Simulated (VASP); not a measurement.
# Cd (P6_3/mmc) in VASP: relaxation of shape and atoms at fixed volume with r2SCAN

Aim: the relaxation of shape and atoms at fixed volume of Cd with r2SCAN.

All numbers are computed with VASP 6.6.1; they aren't measurements. Logs are shortened: lines on timing, memory, paths and dates and some standing lists are left out, and cuts for length are marked.

## 1. The cell of the first run

It takes space group P6_3/mmc (No. 194, hexagonal). The conventional cell has a = 2.932 Å, b = 2.932 Å, c = 5.738 Å, α = 90.00°, β = 90.00°, γ = 120.00°. Cd (site symmetry -6m2) has 12 Cd at 2.93 to 3.33 Å within 3.9 Å.

## 2. Relaxation of shape and atoms at fixed volume, r2SCAN (21.36 Å³/atom)

POSCAR

```
Cd
1.0
    2.9318644293      0.0000000000      0.0000000000
   -1.4659322147      2.5390690762      0.0000000000
    0.0000000000      0.0000000000      5.7384673697
Cd
2
Direct
    0.3333333333      0.6666666667      0.2500000000
    0.6666666667      0.3333333333      0.7500000000
```

INCAR.step1

```
ALGO = Normal
EDIFF = 1E-4
ENCUT = 600
GGA = PE
ISMEAR = 0
LASPH = T
LCHARG = F
LREAL = F
LWAVE = T
NELM = 60
PREC = Accurate
SIGMA = 0.1
```

INCAR.step2

```
ALGO = Normal
EDIFF = 1E-7
EDIFFG = -0.01
ENCUT = 600
IBRION = 2
ISIF = 4
ISMEAR = 0
ISTART = 1
LASPH = T
LCHARG = F
LMIXTAU = T
LREAL = F
LWAVE = F
METAGGA = R2SCAN
NELM = 60
NSW = 50
PREC = Accurate
SIGMA = 0.1
```

KPOINTS

```
k-points
0
Gamma
  18 18 8
```

Potentials or basis: VASP PAW PBE potentials, release 64 (Cd).

Started as:

```bash
$ cat potpaw_PBE.64/Cd/POTCAR > POTCAR
$ cp INCAR.step1 INCAR
$ mpirun -np 1 vasp_std > vasp.out
$ cp INCAR.step2 INCAR
$ mpirun -np 1 vasp_std > vasp.out
```

OUTCAR:

```text
EDIFF = 1E-7
   EDIFFG = -0.01
   ENCUT = 600
   IBRION = 2
   ISIF = 4
   ISMEAR = 0
   ISTART = 1
   LASPH = T
   LREAL = F
   METAGGA = R2SCAN
   NELM = 60
   NSW = 50
   PREC = Accurate

 ion  position               nearest neighbor table
   1  0.333  0.667  0.250-   2 3.33   2 3.33   2 3.33   2 3.33   2 3.33   2 3.33
   2  0.667  0.333  0.750-   1 3.33   1 3.33   1 3.33   1 3.33   1 3.33   1 3.33

  LATTYP: Found a hexagonal cell.
 ALAT       =     2.9318644293
 C/A-ratio  =     1.9572758250

  Lattice vectors:

 A1 = (   2.9318644293,   0.0000000000,   0.0000000000)
 A2 = (  -1.4659322147,   2.5390690762,   0.0000000000)
 A3 = (   0.0000000000,   0.0000000000,   5.7384673697)

Analysis of symmetry for initial positions (statically):
=====================================================================
 Subroutine PRICEL returns:
 Original cell was already a primitive cell.

 Routine SETGRP: Setting up the symmetry group for a
 hexagonal supercell.

 Subroutine GETGRP returns: Found 24 space group operations
 (whereof 12 operations were pure point group operations)
 out of a pool of 24 trial point group operations.

The static configuration has the point symmetry D_3d.
 The point group associated with its full space group is D_6h.

Analysis of symmetry for dynamics (positions and initial velocities):
=====================================================================
 Subroutine PRICEL returns:
 Original cell was already a primitive cell.

 Routine SETGRP: Setting up the symmetry group for a
 hexagonal supercell.

 Subroutine GETGRP returns: Found 24 space group operations
 (whereof 12 operations were pure point group operations)
 out of a pool of 24 trial point group operations.

The dynamic configuration has the point symmetry D_3d.
 The point group associated with its full space group is D_6h.

 Subroutine INISYM returns: Found 24 space group operations
 (whereof 12 operations are pure point group operations),
 and found     1 'primitive' translations

----------------------------------------------------------------------------------------

                                     Primitive cell

  volume of cell :      42.7183

  direct lattice vectors                    reciprocal lattice vectors
     2.931864429  0.000000000  0.000000000     0.341079891  0.196922567  0.000000000
[... 97 lines left out ...]
   NELECT =      24.0000    total number of electrons
   NUPDOWN=      -1.0000    fix difference up-down
   EMIN   =  10.00;   EMAX   =-10.00  energy-range for DOS
   EFERMI =   0.00;   METHOD = LEGACY
   ISMEAR =     0;   SIGMA  =   0.10  broadening in eV -4-tet -1-fermi 0-gaus
   EFERMI_NEDOS =   21; number of points for ismear=-14 and -15
   IALGO  =     38    algorithm
   IMIX   =      4    mixing-type and parameters
     AMIX     =   0.40;   BMIX     =  1.00
     AMIX_MAG =   1.60;   BMIX_MAG =  1.00
  volume/ion in A,a.u.               =      21.36       144.14
  Fermi-wavevector in a.u.,A,eV,Ry     =   1.350850  2.552736 24.827854  1.824796
  Thomas-Fermi vector in A             =   2.478320
   LORBIT       =      0    0 simple, 1 ext, 2 COOP (PROOUT), +10 PAW based schemes
   METAGGA = R2SCAN    functional components
   LHFCALC =     F    Hartree Fock is set to
   AEXX    =    0.0000 exact exchange contribution
   IVDW    =     0    specifies the selected vdW correction
   LEPSILON=     F    determine dielectric tensor
   LRPA    =     F    only Hartree local field effects (RPA)
 conjugate gradient relaxation of ions
 non-spin polarized calculation
 Gauss-broadening in eV      SIGMA  =   0.10
  energy-cutoff  :      600.00
  volume of cell :       42.72
 maximum number of plane-waves:      1444
 NGX is ok and might be reduce to    24

--------------------------------------- Ionic step        1  -------------------------------------------

 number of electron      24.0000007 magnetization

 Free energy of the ion-electron system (eV)
  ---------------------------------------------------
  ext. energy  EPLUGINS =         0.00000000
  ---------------------------------------------------
  free energy    TOTEN  =       -40.19137996 eV

  energy without entropy =      -40.18976293  energy(sigma->0) =      -40.19057144

------------------------ aborting loop because EDIFF is reached ----------------------------------------

  FORCE on cell =-STRESS in cart. coord.  units (eV):
  Direction    XX          YY          ZZ          XY          YZ          ZX
  --------------------------------------------------------------------------------------
  -------------------------------------------------------------------------------------
  Total        0.7185670      0.7185670      0.3393708     -0.0000000      0.0000000     -0.0000000
  in kB       26.9502939     26.9502939     12.7283080     -0.0000000      0.0000000     -0.0000000
  external PRESSURE =      22.2096319 kB  Pullay stress =       0.0000000 kB
[... 59 lines left out ...]
--------------------------------------- Ionic step        3  -------------------------------------------

 number of electron      24.0000012 magnetization

 Free energy of the ion-electron system (eV)
  ---------------------------------------------------
  ext. energy  EPLUGINS =         0.00000000
  ---------------------------------------------------
  free energy    TOTEN  =       -40.19354039 eV

  energy without entropy =      -40.19143991  energy(sigma->0) =      -40.19249015

 E-fermi :   3.1089     XC(G=0): -11.8647

 val. band max:        3.0870493889   @ k =   0.2778   0.0556   0.0000
 cond. band min:       3.1133610959   @ k =   0.2222   0.0556   0.1250
 fundamental gap:      0.0263117070
 Fermi energy:         3.1089469391

 k-point     1 :       0.0000    0.0000    0.0000
  band No.  band energies     occupation
      1      -7.4437      2.00000
      2      -7.1844      2.00000
      3      -6.7258      2.00000
      4      -6.7258      2.00000
      5      -6.6771      2.00000
      6      -6.6771      2.00000
[... 433 lines left out ...]
      3      -7.1167      2.00000
      4      -6.6752      2.00000
      5      -6.4816      2.00000
      6      -6.3802      2.00000
[... 8 lines left out ...]
     15       7.6839      0.00000
     16       9.4460      0.00000

 [... further k-points ...]

------------------------ aborting loop because EDIFF is reached ----------------------------------------

  FORCE on cell =-STRESS in cart. coord.  units (eV):
  Direction    XX          YY          ZZ          XY          YZ          ZX
  --------------------------------------------------------------------------------------
  -------------------------------------------------------------------------------------
  Total        0.4709024      0.4709024      0.4710785     -0.0000000     -0.0000000      0.0000000
  in kB       17.6614813     17.6614813     17.6680864     -0.0000000     -0.0000000      0.0000000
  external PRESSURE =      17.6636830 kB  Pullay stress =       0.0000000 kB
[... 17 lines left out ...]
  FREE ENERGIE OF THE ION-ELECTRON SYSTEM (eV)
  ---------------------------------------------------
  free  energy   TOTEN  =       -40.1935403907 eV

  energy  without entropy=      -40.1914399143  energy(sigma->0) =      -40.19249015

 reached required accuracy - stopping structural energy minimisation
```

OUTCAR.step1:

```text
EDIFF = 1E-4
   ENCUT = 600
   GGA = PE
   ISMEAR = 0
   LASPH = T
[... 680 lines left out ...]
 -----------------------------------------------------------------------------------
     -0.00000      1.69271      1.43462        -0.000000      0.000000      0.000000
      1.46593      0.84636      4.30385         0.000000     -0.000000      0.000000
 -----------------------------------------------------------------------------------
    total drift:                               -0.000000      0.000000      0.000000

  FREE ENERGIE OF THE ION-ELECTRON SYSTEM (eV)
  ---------------------------------------------------
  free  energy   TOTEN  =        -1.4473505867 eV

  energy  without entropy=       -1.4456280718  energy(sigma->0) =       -1.44648933
```

OSZICAR.step1:

```text
N       E                     dE             d eps       ncg     rms          rms(c)
DAV:   1     0.181156733879E+03    0.18116E+03   -0.14482E+04  5920   0.168E+03
DAV:   2     0.213862643281E+01   -0.17902E+03   -0.17464E+03  5968   0.393E+02
DAV:   3    -0.155174393681E+01   -0.36904E+01   -0.36860E+01  7320   0.672E+01
DAV:   4    -0.155632784895E+01   -0.45839E-02   -0.45838E-02  6696   0.208E+00
DAV:   5    -0.155634007208E+01   -0.12223E-04   -0.12223E-04  6200   0.103E-01    0.472E+00
DAV:   6    -0.145244519442E+01    0.10389E+00   -0.30258E-01  6320   0.727E+00    0.369E+00
DAV:   7    -0.144715144198E+01    0.52938E-02   -0.34728E-02  6736   0.199E+00    0.168E+00
DAV:   8    -0.144731416935E+01   -0.16273E-03   -0.38455E-03  6488   0.894E-01    0.951E-02
DAV:   9    -0.144735058669E+01   -0.36417E-04   -0.27370E-05  4048   0.654E-02
   1 F= -.14473506E+01 E0= -.14464893E+01  d E =-.172251E-02
```

It took 21 min on 1 thread of Oxide Virtual Turin-like, shared host; peak memory 0.24 GiB.

Results:

| Property | Result |
| --- | --- |
| Free energy | -40.1935 eV |
| Energy gained by relaxing | 1.1 meV/atom |
| Ionic steps | 3 |
| Pressure after relaxing | 1.8 GPa |
| Band gap on the k mesh | zero (bands 12 and 13 overlap by 4.89 eV) |

Step by step:
```csv
step,energy change (eV),largest force (eV/Å),pressure (GPa),volume (Å³)
1,0.0000,0.0000,2.22,42.72
2,-0.0017,0.0000,1.98,42.72
3,-0.0022,0.0000,1.77,42.72
```

Final structure:
```
CELL_PARAMETERS angstrom
2.95004 0.00000 0.00000
-1.47502 2.55481 0.00000
0.00000 0.00000 5.66799
ATOMIC_POSITIONS crystal
Cd 0.33333 0.66667 0.25000
Cd 0.66667 0.33333 0.75000
```

Caveat: the PAW data sets were made with another functional, which shifts forces and pressure a little.

The gap in the log of VASP goes by the Fermi energy; the results here count the filled bands.